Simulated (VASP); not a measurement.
# Al4Co5 in VASP: relaxation of the atoms with PBEsol

Aim: the relaxation of the atoms of Al4Co5 with PBEsol.

Program: VASP 6.6.1. These are calculated values, not measurements. Logs are shortened: lines on timing, memory, paths and dates and some standing lists are left out, and cuts for length are marked.

## (1) The cell of the first run

The cell holds a slab with vacuum, 9 atoms: a = 2.823 Å, b = 2.823 Å, c = 26.290 Å, α = 90.00°, β = 90.00°, γ = 90.00°.

## (2) Relaxation of the atoms, PBEsol

Contents of INCAR:

```
SYSTEM = Al4Co5
  PREC = Accurate
  ENCUT = 520
  EDIFF = 1E-6
  ISMEAR = 0
  SIGMA = 0.1
  LREAL = .FALSE.
  LASPH = .TRUE.
  NELM = 80
  ALGO = Fast
  ISIF = 2
  LWAVE = .FALSE.
  LCHARG = .FALSE.
  LDIPOL = .TRUE.
  IDIPOL = 3
  DIPOL = 0.5 0.5 0.500
  GGA = PS
  IBRION = 2
  NSW = 80
  EDIFFG = -0.02
  KPAR = 4
```

Contents of KPOINTS:

```
Automatic mesh
0
G
  12 12 1
  0 0 0
```

Contents of POSCAR:

```
Al4Co5
1.0
    2.8225855369      0.0000000000      0.0000000000
    0.0000000000      2.8225855369      0.0000000000
    0.0000000000      0.0000000000     26.2903421475
Co Al
5 4
Direct
    0.5000000000      0.5000000000      0.2852758613
    0.5000000000      0.5000000000      0.3926379307
    0.5000000000      0.5000000000      0.5000000000
    0.5000000000      0.5000000000      0.6073620693
    0.5000000000      0.5000000000      0.7147241387
    0.0000000000      0.0000000000      0.3389568960
    0.0000000000      0.0000000000      0.4463189653
    0.0000000000      0.0000000000      0.5536810347
    0.0000000000      0.0000000000      0.6610431040
```

Potentials or basis: VASP PAW PBE potentials, release 64 (Co, Al).

Started as:

```sh
$ cat potpaw_PBE.64/Co/POTCAR potpaw_PBE.64/Al/POTCAR > POTCAR
$ mpirun -np 4 vasp_std > vasp.out
```

OUTCAR:

```text
SYSTEM = Al4Co5
   PREC = Accurate
   ENCUT = 520
   EDIFF = 1E-6
   ISMEAR = 0
   LREAL = .FALSE.
   LASPH = .TRUE.
   NELM = 80
   ISIF = 2
   GGA = PS
   IBRION = 2
   NSW = 80
   EDIFFG = -0.02

 ion  position               nearest neighbor table
   1  0.500  0.500  0.285-   6 2.44   6 2.44   6 2.44   6 2.44   2 2.82
   2  0.500  0.500  0.393-   7 2.44   7 2.44   7 2.44   7 2.44   6 2.44   6 2.44   6 2.44   6 2.44
                             3 2.82   1 2.82
   3  0.500  0.500  0.500-   7 2.44   8 2.44   7 2.44   8 2.44   7 2.44   8 2.44   7 2.44   8 2.44
                             2 2.82   4 2.82
   4  0.500  0.500  0.607-   8 2.44   8 2.44   8 2.44   8 2.44   9 2.44   9 2.44   9 2.44   9 2.44
                             3 2.82   5 2.82
   5  0.500  0.500  0.715-   9 2.44   9 2.44   9 2.44   9 2.44   4 2.82
   6  0.000  0.000  0.339-   1 2.44   2 2.44   1 2.44   2 2.44   1 2.44   2 2.44   1 2.44   2 2.44
                             7 2.82
   7  0.000  0.000  0.446-   2 2.44   2 2.44   2 2.44   2 2.44   3 2.44   3 2.44   3 2.44   3 2.44
                             6 2.82   8 2.82
   8  0.000  0.000  0.554-   4 2.44   4 2.44   4 2.44   4 2.44   3 2.44   3 2.44   3 2.44   3 2.44
                             9 2.82   7 2.82
   9  0.000  0.000  0.661-   4 2.44   5 2.44   4 2.44   5 2.44   4 2.44   5 2.44   4 2.44   5 2.44
                             8 2.82

  LATTYP: Found a simple tetragonal cell.
 ALAT       =     2.8225855369
 C/A-ratio  =     9.3142765042

  Lattice vectors:

 A1 = (   2.8225855369,   0.0000000000,   0.0000000000)
 A2 = (   0.0000000000,   2.8225855369,   0.0000000000)
 A3 = (   0.0000000000,   0.0000000000,  26.2903421475)

Analysis of symmetry for initial positions (statically):
=====================================================================
 Subroutine PRICEL returns:
 Original cell was already a primitive cell.

 Routine SETGRP: Setting up the symmetry group for a
 simple tetragonal supercell.

 Subroutine GETGRP returns: Found 16 space group operations
 (whereof 16 operations were pure point group operations)
 out of a pool of 16 trial point group operations.

The static configuration has the point symmetry D_4h.

Analysis of symmetry for dynamics (positions and initial velocities):
=====================================================================
 Subroutine PRICEL returns:
 Original cell was already a primitive cell.

 Routine SETGRP: Setting up the symmetry group for a
 simple tetragonal supercell.
[... 173 lines left out ...]

  FORCE on cell =-STRESS in cart. coord.  units (eV):
  Direction    XX          YY          ZZ          XY          YZ          ZX
  --------------------------------------------------------------------------------------
  -------------------------------------------------------------------------------------
  Total       -4.7781596     -4.7781596     -3.1087655      0.0000000      0.0000000      0.0000000
  in kB      -36.5494437    -36.5494437    -23.7797937      0.0000000      0.0000000      0.0000000
  external PRESSURE =     -32.2928937 kB  Pullay stress =       0.0000000 kB
[... 110 lines left out ...]
  FREE ENERGIE OF THE ION-ELECTRON SYSTEM (eV)
  ---------------------------------------------------
  free  energy   TOTEN  =       -56.2673184022 eV

  energy  without entropy=      -56.2281718713  energy(sigma->0) =      -56.24774514

[... ionic steps 4 to 12 ...]

--------------------------------------- Ionic step       13  -------------------------------------------

 number of electron      56.9999994 magnetization

------------------------ aborting loop because EDIFF is reached ----------------------------------------
[... 38 lines left out ...]
--------------------------------------- Ionic step       14  -------------------------------------------

 number of electron      56.9999985 magnetization

 dipolmoment           0.000000      0.000000     -0.000000 electrons x Angstroem

------------------------ aborting loop because EDIFF is reached ----------------------------------------

  FORCE on cell =-STRESS in cart. coord.  units (eV):
  Direction    XX          YY          ZZ          XY          YZ          ZX
  --------------------------------------------------------------------------------------
  -------------------------------------------------------------------------------------
  Total       -2.4595519     -2.4595519     -0.2565286      0.0000000      0.0000000      0.0000000
  in kB      -18.8137820    -18.8137820     -1.9622573      0.0000000      0.0000000      0.0000000
  external PRESSURE =     -13.1966071 kB  Pullay stress =       0.0000000 kB
[... 30 lines left out ...]
--------------------------------------- Ionic step       15  -------------------------------------------

 number of electron      56.9999989 magnetization

 dipolmoment           0.000000      0.000000      0.000000 electrons x Angstroem

 Free energy of the ion-electron system (eV)
  ---------------------------------------------------
  ext. energy  EPLUGINS =         0.00000000
  ---------------------------------------------------
  free energy    TOTEN  =       -56.28502736 eV

  energy without entropy =      -56.25065811  energy(sigma->0) =      -56.26784273

 E-fermi :   2.7728     XC(G=0):  -6.8479

 val. band max:        2.7558588153   @ k =   0.0833   0.0833   0.0000
 cond. band min:       2.7758930972   @ k =   0.5000   0.3333   0.0000
 fundamental gap:      0.0200342820
 Fermi energy:         2.7727885465

 k-point     1 :       0.0000    0.0000    0.0000
  band No.  band energies     occupation
      1      -8.1070      2.00000
      2      -7.3585      2.00000
      3      -6.2957      2.00000
      4      -4.9279      2.00000
      5      -3.2168      2.00000
      6      -1.5892      2.00000
[... 877 lines left out ...]
     33       4.6772      0.00000
     34       5.2045      0.00000

 [... further k-points ...]

------------------------ aborting loop because EDIFF is reached ----------------------------------------

 vacuum level on the upper side and lower side of the slab       (xc-potential included)        -0.016        -0.016

  FORCE on cell =-STRESS in cart. coord.  units (eV):
  Direction    XX          YY          ZZ          XY          YZ          ZX
  --------------------------------------------------------------------------------------
  -------------------------------------------------------------------------------------
  Total       -2.4343119     -2.4343119     -0.1599995      0.0000000      0.0000000      0.0000000
  in kB      -18.6207142    -18.6207142     -1.2238797      0.0000000      0.0000000      0.0000000
  external PRESSURE =     -12.8217694 kB  Pullay stress =       0.0000000 kB
[... 24 lines left out ...]
  FREE ENERGIE OF THE ION-ELECTRON SYSTEM (eV)
  ---------------------------------------------------
  free  energy   TOTEN  =       -56.2850273596 eV

  energy  without entropy=      -56.2506581061  energy(sigma->0) =      -56.26784273

 reached required accuracy - stopping structural energy minimisation

 vacuum level on the upper side and lower side of the slab         7.249         7.249
```

CONTCAR:

```text
Al4Co5
   1.00000000000000
     2.8225855369000001    0.0000000000000000    0.0000000000000000
     0.0000000000000000    2.8225855369000001    0.0000000000000000
     0.0000000000000000    0.0000000000000000   26.2903421474999988
  Co              Al
     5     4
Direct
     0.5000000000000000    0.5000000000000000    0.2893499582441629
     0.5000000000000000    0.5000000000000000    0.3934733826477830
     0.5000000000000000    0.5000000000000000    0.5000000000000000
     0.5000000000000000    0.5000000000000000    0.6065266173522168
     0.5000000000000000    0.5000000000000000    0.7106500417558375
     1.0000000000000000    0.0000000000000000    0.3376500847083546
     0.0000000000000000    0.0000000000000000    0.4461569154952127
     0.0000000000000000    1.0000000000000000    0.5538430845047874
     1.0000000000000000    0.0000000000000000    0.6623499152916453

  0.00000000E+00  0.00000000E+00  0.00000000E+00
  0.00000000E+00  0.00000000E+00  0.00000000E+00
  0.00000000E+00  0.00000000E+00  0.00000000E+00
  0.00000000E+00  0.00000000E+00  0.00000000E+00
  0.00000000E+00  0.00000000E+00  0.00000000E+00
  0.00000000E+00  0.00000000E+00  0.00000000E+00
  0.00000000E+00  0.00000000E+00  0.00000000E+00
  0.00000000E+00  0.00000000E+00  0.00000000E+00
  0.00000000E+00  0.00000000E+00  0.00000000E+00
```

Run time: 39 min. Hardware: 4 MPI ranks of Oxide Virtual Turin-like, shared host; peak memory 0.43 GiB.

Results:

| Item | Value |
| --- | --- |
| Free energy | -56.2850 eV |
| Energy gained by relaxing | 17.9 meV/atom |
| Ionic steps | 15 |
| Largest force after relaxing | 0.019 eV/Å |
| Band gap on the k mesh | zero (an odd number of electrons rules out a gap without spin polarisation) |

Forces on the atoms (eV/Å):
```
Co   0.000  0.000  0.005
Co   0.000  0.000 -0.008
Co   0.000  0.000  0.000
Co   0.000  0.000  0.008
Co   0.000  0.000 -0.005
Al   0.000  0.000  0.019
Al   0.000  0.000 -0.019
Al   0.000  0.000  0.019
Al   0.000  0.000 -0.019
```

The path:
```csv
step,energy change (eV),largest force (eV/Å),pressure (GPa)
1,0.0000,0.9803,-3.23
2,-0.1372,0.3678,-2.27
3,-0.1432,0.3061,-2.21
4,-0.1490,0.1799,-2.01
5,-0.1492,0.1543,-2.06
6,-0.1543,0.1016,-1.84
7,-0.1569,0.0639,-1.67
8,-0.1569,0.0636,-1.73
9,-0.1577,0.0412,-1.68
10,-0.1586,0.0712,-1.60
11,-0.1592,0.0539,-1.54
12,-0.1604,0.0263,-1.42
13,-0.1601,0.1058,-1.17
14,-0.1607,0.0402,-1.32
15,-0.1610,0.0188,-1.28
```

Final structure:
```
CELL_PARAMETERS angstrom
2.82259 0.00000 0.00000
0.00000 2.82259 0.00000
0.00000 0.00000 26.29034
ATOMIC_POSITIONS crystal
Co 0.50000 0.50000 0.28935
Co 0.50000 0.50000 0.39347
Co 0.50000 0.50000 0.50000
Co 0.50000 0.50000 0.60653
Co 0.50000 0.50000 0.71065
Al 0.00000 0.00000 0.33765
Al 0.00000 0.00000 0.44616
Al 0.00000 0.00000 0.55384
Al 0.00000 0.00000 0.66235
```

Caveat: the PAW data sets were made with another functional, which shifts forces and pressure a little; the run has no spin polarisation.

The gap in the log of VASP goes by the Fermi energy; the results here count the filled bands.